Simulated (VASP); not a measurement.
Wanted: the native input for a VASP 6.6.1 run.

```yaml
Task: relaxation of cell and atoms
Functional: LDA
Potentials_or_basis: VASP PAW LDA potentials, release 64 (Si, O, S)
Cutoff: 700 eV
k_mesh: 12 × 12 × 1
Occupations: fermi-dirac, width 0.02 eV
Spin: no spin polarisation
Dipole_correction: yes
Further_INCAR_settings: ALGO = Normal; EDIFF = 1e-07; NELMDL = -8; IBRION = 2; EDIFFG = -0.005; NSW = 80; ISIF = 3
```

The structure of SiSO lies in POSCAR:

```
SiSO
1.0
    2.9534999263      0.0000000000      0.0000000000
   -1.4767499631      2.5578059662      0.0000000000
    0.0000000000      0.0000000000     28.7492293624
Si O S
1 1 1
Direct
    0.3333333333      0.6666666667      0.3185926811
    0.6666666667      0.3333333333      0.3542562617
    0.6666666667      0.3333333333      0.2663066659
```

These files were run (other wordings do the same):

INCAR

```
PREC = Accurate
ENCUT = 700
EDIFF = 1E-7
ISMEAR = -1
SIGMA = 0.02
LREAL = False
LASPH = True
NELM = 120
ALGO = Normal
ISIF = 3
LWAVE = False
LCHARG = False
LDIPOL = True
IDIPOL = 3
DIPOL = 0.5 0.5 0.313
IBRION = 2
NSW = 80
EDIFFG = -0.005
GGA_COMPAT = False
NELMIN = 4
NELMDL = -8
LATTICE_CONSTRAINTS = .TRUE. .TRUE. .FALSE.
```

KPOINTS

```
Automatic mesh
0
Gamma
  12 12 1
```

Potentials or basis: VASP PAW LDA potentials, release 64 (Si, O, S).

Launch:

```console
$ cat potpaw_LDA.64/Si/POTCAR potpaw_LDA.64/O/POTCAR potpaw_LDA.64/S/POTCAR > POTCAR
$ mpirun -np 1 vasp_std > vasp.out
```

Results of the run:

The relaxed cell is a = 2.905 Å, b = 2.905 Å, c = 28.749 Å, α = 90.00°, β = 90.00°, γ = 120.00° and the space group after relaxing (to 0.1 Å) is P3m1 (No. 156). The energy gained by relaxing is 12.1 meV/atom and the ionic steps are 8. The band gap on the k mesh is zero (filled and empty bands touch).

Caveat: the relaxation moved the vacuum too, so the length across it says nothing of the material.

It took 9.6 min on 1 thread of Intel(R) Xeon(R) Platinum 8375C CPU @ 2.90GHz (Ice Lake), on a shared host, peak memory 0.4 GiB.
